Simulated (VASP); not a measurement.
# WC (Fm-3m) in VASP: notebook

Runs on WC. Level: LDA. Tasks: single point.

Everything below comes from runs of VASP 6.6.1. Logs are shortened: lines on timing, memory, paths and dates and some standing lists are left out, and cuts for length are marked.

### 1 The cell of the first run

The structure is cubic, space group Fm-3m (No. 225). Conventional cell: a = 4.385 Å, b = 4.385 Å, c = 4.385 Å, α = 90.00°, β = 90.00°, γ = 90.00°. Within 2.9 Å of W (site symmetry m-3m) lie 6 C at 2.19 Å. C (site symmetry m-3m) has 6 W at 2.19 Å within 2.9 Å.

### 2 Single point, LDA

INCAR

```
  PREC = Accurate
  ENCUT = 600
  EDIFF = 1E-6
  ISMEAR = -1
  SIGMA = 0.05
  LREAL = False
  LASPH = True
  NELM = 120
  ALGO = Normal
  ISIF = 2
  LWAVE = False
  LCHARG = False
  GGA = CA
  NBANDS = 16
  GGA_COMPAT = False
```

KPOINTS

```
regular mesh
0
Gamma
  12 12 12
```

POSCAR

```
WC
1.0
    0.0000000000      2.1926840000      2.1926840000
    2.1926840000      0.0000000000      2.1926840000
    2.1926840000      2.1926840000      0.0000000000
W C
1 1
Direct
    0.0000000000      0.0000000000      0.0000000000
    0.5000000000      0.5000000000      0.5000000000
```

Potentials or basis: VASP PAW LDA potentials, release 64 (W_sv, C).

On the command line:

```console
cat potpaw_LDA.64/W_sv/POTCAR potpaw_LDA.64/C/POTCAR > POTCAR
mpirun -np 1 vasp_std > vasp.out
```

OUTCAR:

```text
PREC = Accurate
   ENCUT = 600
   EDIFF = 1E-6
   ISMEAR = -1
   LREAL = False
   LASPH = True
   NELM = 120
   ISIF = 2
   GGA = CA

 ion  position               nearest neighbor table
   1  0.000  0.000  0.000-   2 2.19   2 2.19   2 2.19   2 2.19   2 2.19   2 2.19
   2  0.500  0.500  0.500-   1 2.19   1 2.19   1 2.19   1 2.19   1 2.19   1 2.19

  LATTYP: Found a face centered cubic cell.
 ALAT       =     4.3853680000

  Lattice vectors:

 A1 = (   0.0000000000,   2.1926840000,   2.1926840000)
 A2 = (   2.1926840000,   0.0000000000,   2.1926840000)
 A3 = (   2.1926840000,   2.1926840000,   0.0000000000)

Analysis of symmetry for initial positions (statically):
=====================================================================
 Subroutine PRICEL returns:
 Original cell was already a primitive cell.

 Routine SETGRP: Setting up the symmetry group for a
 face centered cubic supercell.

 Subroutine GETGRP returns: Found 48 space group operations
 (whereof 48 operations were pure point group operations)
 out of a pool of 48 trial point group operations.

The static configuration has the point symmetry O_h .

Analysis of symmetry for dynamics (positions and initial velocities):
=====================================================================
 Subroutine PRICEL returns:
 Original cell was already a primitive cell.

 Routine SETGRP: Setting up the symmetry group for a
 face centered cubic supercell.

 Subroutine GETGRP returns: Found 48 space group operations
 (whereof 48 operations were pure point group operations)
 out of a pool of 48 trial point group operations.

The dynamic configuration has the point symmetry O_h .

 Subroutine INISYM returns: Found 48 space group operations
 (whereof 48 operations are pure point group operations),
 and found     1 'primitive' translations

----------------------------------------------------------------------------------------

                                     Primitive cell

  volume of cell :      21.0842

  direct lattice vectors                    reciprocal lattice vectors
     0.000000000  2.192684000  2.192684000    -0.228031034  0.228031034  0.228031034
     2.192684000  0.000000000  2.192684000     0.228031034 -0.228031034  0.228031034
     2.192684000  2.192684000  0.000000000     0.228031034  0.228031034 -0.228031034

  length of vectors
     3.100923451  3.100923451  3.100923451     0.394961337  0.394961337  0.394961337

  position of ions in fractional coordinates (direct lattice)
     0.000000000  0.000000000  0.000000000
     0.500000000  0.500000000  0.500000000

  ion indices of the primitive-cell ions
   primitive index   ion index
                 1           1
                 2           2

----------------------------------------------------------------------------------------

 KPOINTS: regular mesh

Automatic generation of k-mesh.
 Grid dimensions read from file:
 generate k-points for:   12   12   12

 Generating k-lattice:

  Cartesian coordinates                     Fractional coordinates (reciprocal lattice)
    -0.019002586  0.019002586  0.019002586     0.083333333  0.000000000  0.000000000
     0.019002586 -0.019002586  0.019002586     0.000000000  0.083333333  0.000000000
     0.019002586  0.019002586 -0.019002586     0.000000000  0.000000000  0.083333333

  Length of vectors
     0.032913445  0.032913445  0.032913445

  Shift w.r.t. Gamma in fractional coordinates (k-lattice)
     0.000000000  0.000000000  0.000000000

 Subroutine IBZKPT returns following result:
 ===========================================

 Found     72 irreducible k-points:

 Following reciprocal coordinates:
            Coordinates               Weight
  0.000000  0.000000  0.000000      1.000000
  0.083333  0.000000  0.000000      8.000000
  0.166667  0.000000  0.000000      8.000000
  0.250000  0.000000  0.000000      8.000000
  0.333333  0.000000  0.000000      8.000000
  0.416667  0.000000  0.000000      8.000000
[... 16 lines left out ...]
  0.500000  0.166667  0.000000     24.000000
 -0.416667  0.166667  0.000000     24.000000
 [... further k-points ...]
   k-points           NKPTS =     72   k-points in BZ     NKDIM =     72   number of bands    NBANDS=     16
   number of dos      NEDOS =    301   number of ions     NIONS =      2
   total plane-waves  NPLWV =  21952
   dimension x,y,z NGX =    28 NGY =   28 NGZ =   28
   dimension x,y,z NGXF=    56 NGYF=   56 NGZF=   56
   ions per type =               1   1
   NGX,Y,Z   is equivalent  to a cutoff of  15.01, 15.01, 15.01 a.u.
   NGXF,Y,Z  is equivalent  to a cutoff of  30.02, 30.02, 30.02 a.u.
 SYSTEM =  unknown system
   PREC   = accura    normal or accurate (medium, high low for compatibility)
   ISTART =      0    job   : 0-new  1-cont  2-samecut
   ICHARG =      2    charge: 1-file 2-atom 10-const
   ISPIN  =      1    spin polarized calculation?
   LNONCOLLINEAR =      F non collinear calculations
   LSORBIT =      F    spin-orbit coupling
   LASPH  =      T    aspherical Exc in radial PAW
   ENCUT  =  600.0 eV  44.10 Ry    6.64 a.u.   6.19  6.19  6.19*2*pi/ulx,y,z
   NELM   =    120;   NELMIN=  2; NELMDL= -5     # of ELM steps
   EDIFF  = 0.1E-05   stopping-criterion for ELM
   LREAL  =      F    real-space projection
   EDIFFG = 0.1E-04   stopping-criterion for IOM
   NSW    =      0    number of steps for IOM
   IBRION =     -1    ionic relax: 0-MD 1-quasi-New 2-CG
   NFREE  =      0    steps in history (QN), initial steepest desc. (CG)
   ISIF   =      2    stress and relaxation
   ISYM   =      2    0-nonsym 1-usesym 2-fastsym
   POTIM  = 0.5000    time-step for ionic-motion
   TEBEG  =    0.0;   TEEND  =   0.0 temperature during run
   PSTRESS=    0.0 pullay stress
   NELECT =      18.0000    total number of electrons
   NUPDOWN=      -1.0000    fix difference up-down
   EMIN   =  10.00;   EMAX   =-10.00  energy-range for DOS
   EFERMI =   0.00;   METHOD = LEGACY
   ISMEAR =    -1;   SIGMA  =   0.05  broadening in eV -4-tet -1-fermi 0-gaus
   EFERMI_NEDOS =   21; number of points for ismear=-14 and -15
   IALGO  =     38    algorithm
   IMIX   =      4    mixing-type and parameters
     AMIX     =   0.40;   BMIX     =  1.00
     AMIX_MAG =   1.60;   BMIX_MAG =  1.00
  volume/ion in A,a.u.               =      10.54        71.14
  Fermi-wavevector in a.u.,A,eV,Ry     =   1.553029  2.934800 32.815887  2.411900
  Thomas-Fermi vector in A             =   2.657319
   LORBIT       =      0    0 simple, 1 ext, 2 COOP (PROOUT), +10 PAW based schemes
   GGA     = CA    functional components
   LHFCALC =     F    Hartree Fock is set to
   AEXX    =    0.0000 exact exchange contribution
   IVDW    =     0    specifies the selected vdW correction
   LEPSILON=     F    determine dielectric tensor
   LRPA    =     F    only Hartree local field effects (RPA)
 non-spin polarized calculation
  energy-cutoff  :      600.00
  volume of cell :       21.08
 maximum number of plane-waves:       725
 NGX is ok and might be reduce to    28

 number of electron      18.0000001 magnetization

 Free energy of the ion-electron system (eV)
  ---------------------------------------------------
  ext. energy  EPLUGINS =         0.00000000
  ---------------------------------------------------
  free energy    TOTEN  =       -23.78552132 eV

  energy without entropy =      -23.78061694  energy(sigma->0) =      -23.78306913

 E-fermi :  12.2406     XC(G=0): -13.8953

 val. band max:       12.1683920587   @ k =  -0.3333   0.1667   0.0000
 cond. band min:      12.2705126936   @ k =  -0.2500   0.3333   0.0833
 fundamental gap:      0.1021206350
 Fermi energy:        12.2405954608

 k-point     1 :       0.0000    0.0000    0.0000
  band No.  band energies     occupation
      1     -62.6847      2.00000
      2     -26.9354      2.00000
      3     -26.9354      2.00000
      4     -26.9354      2.00000
      5      -3.3311      2.00000
      6       9.5219      2.00000
[... 8 lines left out ...]
     15      22.0194      0.00000
     16      35.6427      0.00000

 k-point     2 :       0.0833    0.0000    0.0000
  band No.  band energies     occupation
      1     -62.6822      2.00000
      2     -26.9771      2.00000
      3     -26.9399      2.00000
      4     -26.9399      2.00000
      5      -3.1351      2.00000
      6       8.8685      2.00000
[... 8 lines left out ...]
     15      22.4741      0.00000
     16      33.5563      0.00000

 k-point     3 :       0.1667    0.0000    0.0000
  band No.  band energies     occupation
      1     -62.6752      2.00000
      2     -27.0898      2.00000
      3     -26.9521      2.00000
      4     -26.9521      2.00000
      5      -2.5713      2.00000
      6       7.5746      2.00000
[... 8 lines left out ...]
     15      23.6058      0.00000
     16      30.8245      0.00000

 k-point     4 :       0.2500    0.0000    0.0000
  band No.  band energies     occupation
      1     -62.6657      2.00000
      2     -27.2404      2.00000
      3     -26.9687      2.00000
      4     -26.9687      2.00000
      5      -1.7063      2.00000
      6       6.1407      2.00000
[... 8 lines left out ...]
     15      24.5533      0.00000
     16      29.4002      0.00000
[... 324 lines left out ...]
 k-point    22 :       0.4167    0.1667    0.0000
  band No.  band energies     occupation
      1     -62.6483      2.00000
      2     -27.4042      2.00000
      3     -27.0607      2.00000
      4     -27.0415      2.00000
      5      -0.2527      2.00000
      6       4.3034      2.00000
[... 8 lines left out ...]
     15      23.9305      0.00000
     16      26.3764      0.00000

 k-point    23 :       0.5000    0.1667    0.0000
  band No.  band energies     occupation
      1     -62.6434      2.00000
      2     -27.4677      2.00000
      3     -27.0908      2.00000
      4     -27.0387      2.00000
      5       0.4811      2.00000
      6       3.6179      2.00000
[... 8 lines left out ...]
     15      23.8723      0.00000
     16      25.8342      0.00000

 k-point    24 :      -0.4167    0.1667    0.0000
  band No.  band energies     occupation
      1     -62.6428      2.00000
      2     -27.4735      2.00000
      3     -27.1114      2.00000
      4     -27.0244      2.00000
      5       0.7515      2.00000
      6       3.3333      2.00000
[... 8 lines left out ...]
     15      24.4934      0.00000
     16      25.5081      0.00000

 [... further k-points ...]

------------------------ aborting loop because EDIFF is reached ----------------------------------------

  FORCE on cell =-STRESS in cart. coord.  units (eV):
  Direction    XX          YY          ZZ          XY          YZ          ZX
  --------------------------------------------------------------------------------------
  -------------------------------------------------------------------------------------
  Total       -1.8571032     -1.8571032     -1.8571032      0.0000000      0.0000000      0.0000000
  in kB     -141.1199723   -141.1199723   -141.1199723      0.0000000      0.0000000      0.0000000
  external PRESSURE =    -141.1199723 kB  Pullay stress =       0.0000000 kB

 VOLUME and BASIS-vectors are now :
 -----------------------------------------------------------------------------
  energy-cutoff  :      600.00
  volume of cell :       21.08
      direct lattice vectors                 reciprocal lattice vectors
     0.000000000  2.192684000  2.192684000    -0.228031034  0.228031034  0.228031034
     2.192684000  0.000000000  2.192684000     0.228031034 -0.228031034  0.228031034
     2.192684000  2.192684000  0.000000000     0.228031034  0.228031034 -0.228031034

 POSITION                                       TOTAL-FORCE (eV/Angst)
 -----------------------------------------------------------------------------------
      0.00000      0.00000      0.00000         0.000000      0.000000     -0.000000
      2.19268      2.19268      2.19268         0.000000      0.000000      0.000000
 -----------------------------------------------------------------------------------
    total drift:                               -0.000000      0.000000      0.000000

  FREE ENERGIE OF THE ION-ELECTRON SYSTEM (eV)
  ---------------------------------------------------
  free  energy   TOTEN  =       -23.7855213214 eV

  energy  without entropy=      -23.7806169380  energy(sigma->0) =      -23.78306913
```

It took 34 s on 1 thread of Intel Xeon 8481C, shared host; peak memory 0.16 GiB.

What came out:

```
Free energy            : -23.7855 eV
Pressure               : -14.1 GPa
Band gap on the k mesh : zero (bands 9 and 10 overlap by 3.14 eV)
```

Levels at points of the mesh, in eV from the Fermi level:
| k point | band 5 | band 6 | band 7 | band 8 | band 9 | band 10 | band 11 | band 12 | band 13 | band 14 |
| --- | --- | --- | --- | --- | --- | --- | --- | --- | --- | --- |
| (0.00, 0.00, 0.00) | -15.57 | -2.72 | -2.72 | -2.72 | -0.98 | -0.98 | -0.98 | -0.94 | -0.94 | 6.71 |
| (0.50, 0.00, 0.00) | -10.90 | -9.69 | -6.52 | -6.52 | 1.06 | 1.06 | 2.35 | 5.08 | 8.79 | 8.79 |
| (0.50, 0.50, 0.00) | -13.35 | -5.72 | -5.44 | -2.39 | -2.39 | 0.87 | 2.28 | 2.28 | 5.49 | 7.41 |

Caveat: the cell stands under tension; spin-orbit coupling is left out, which moves the levels of the heavy elements.

### 3 Single point, LDA, non-collinear spin, zero start, spin-orbit coupling

INCAR

```
PREC = Accurate
ENCUT = 600
EDIFF = 1E-6
ISMEAR = -1
SIGMA = 0.05
LREAL = F
LASPH = T
NELM = 200
ALGO = Normal
ISIF = 2
LWAVE = F
LCHARG = F
MAGMOM = 0 0 0 0 0 0
LORBIT = 11
LSORBIT = T
GGA_COMPAT = F
LORBMOM = T
LMAXMIX = 4
GGA = CA
NBANDS = 30
```

KPOINTS is that of step 2.

POSCAR is that of step 2.

Potentials or basis: VASP PAW LDA potentials, release 64 (W_sv, C).

On the command line:

```console
cat potpaw_LDA.64/W_sv/POTCAR potpaw_LDA.64/C/POTCAR > POTCAR
mpirun -np 1 vasp_ncl > vasp.out
```

It took 4 min on 1 thread of Intel Xeon 8481C, shared host; peak memory 0.25 GiB.

The run converged. Its results:

```
Free energy                                           : -24.5448 eV
Pressure                                              : -13.1 GPa
Net moment                                            : 0.00 μB per cell
Valence electrons inside the program's atomic spheres : W 12.10; C 2.43
```

Moments on the atoms (μB; x, y, z):
```
W   0.00 0.00 0.00
C   0.00 0.00 0.00
```

Caveat: the cell stands under tension.

The gap in the log of VASP goes by the Fermi energy; the results here count the filled bands.